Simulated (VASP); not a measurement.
Crystal: FeSi.

```
Fe Si
1.0
     4.55070    0.00000    0.00000
     0.00000    4.55070    0.00000
     0.00000    0.00000    4.55070
Fe Si
4 4
Direct
  0.13652 0.13652 0.13652
  0.36348 0.86348 0.63652
  0.63652 0.36348 0.86348
  0.86348 0.63652 0.36348
  0.84240 0.84240 0.84240
  0.65760 0.15760 0.34240
  0.34240 0.65760 0.15760
  0.15760 0.34240 0.65760
```

```yaml
Program: VASP 6.6.1
Task: relaxation of cell and atoms
Functional: PBEsol
Potentials_or_basis: VASP PAW PBE potentials, release 64 (Fe, Si)
Cutoff: 600 eV
k_mesh: 8 × 8 × 8
Occupations: gaussian, width 0.05 eV
Spin: no spin polarisation
```

At the start: pressure -19.6 GPa; volume 11.78 Å³/atom.

Task: Where does the relaxation end?

Result: Over 11 steps the energy falls by 73.1 meV/atom and the volume is 10.70 Å³/atom (-9.2 %); space group P2_13 (No. 198, to 0.1 Å) before and after.

Step by step:
```tsv
step	energy change (eV)	largest force (eV/Å)	pressure (GPa)	volume (Å³)
1	0.0000	0.3025	-19.64	94.24
2	0.5369	0.9121	40.30	75.89
3	-0.5798	0.1338	-0.71	85.89
4	-0.5804	0.1454	-0.21	85.69
5	-0.5802	0.1554	0.33	85.53
6	-0.5838	0.0607	0.46	85.47
7	-0.5841	0.0297	0.40	85.45
8	-0.5840	0.0032	-0.64	85.77
9	-0.5844	0.0176	-0.07	85.59
10	-0.5844	0.0170	-0.08	85.60
11	-0.5844	0.0077	-0.02	85.57
```

Final structure:
```yaml
crystal:
  lattice:
    - [4.40666, 0.00000, 0.00000]
    - [0.00000, 4.40666, 0.00000]
    - [0.00000, 0.00000, 4.40666]
  atoms:
    - { symbol: Fe, position: [0.13717, 0.13717, 0.13717] }
    - { symbol: Fe, position: [0.36283, 0.86283, 0.63717] }
    - { symbol: Fe, position: [0.63717, 0.36283, 0.86283] }
    - { symbol: Fe, position: [0.86283, 0.63717, 0.36283] }
    - { symbol: Si, position: [0.84101, 0.84101, 0.84101] }
    - { symbol: Si, position: [0.65899, 0.15899, 0.34101] }
    - { symbol: Si, position: [0.34101, 0.65899, 0.15899] }
    - { symbol: Si, position: [0.15899, 0.34101, 0.65899] }
```

Caveat: the PAW data sets were made with another functional, which shifts forces and pressure a little.

Cost: the PBEsol cell relaxation behind this (8 atoms in its input) took 10 min of wall time on one MPI rank of Intel Xeon 6975P-C (Granite Rapids). The command was `mpirun -np 1 vasp_std > vasp.out`. The host was shared with other jobs.
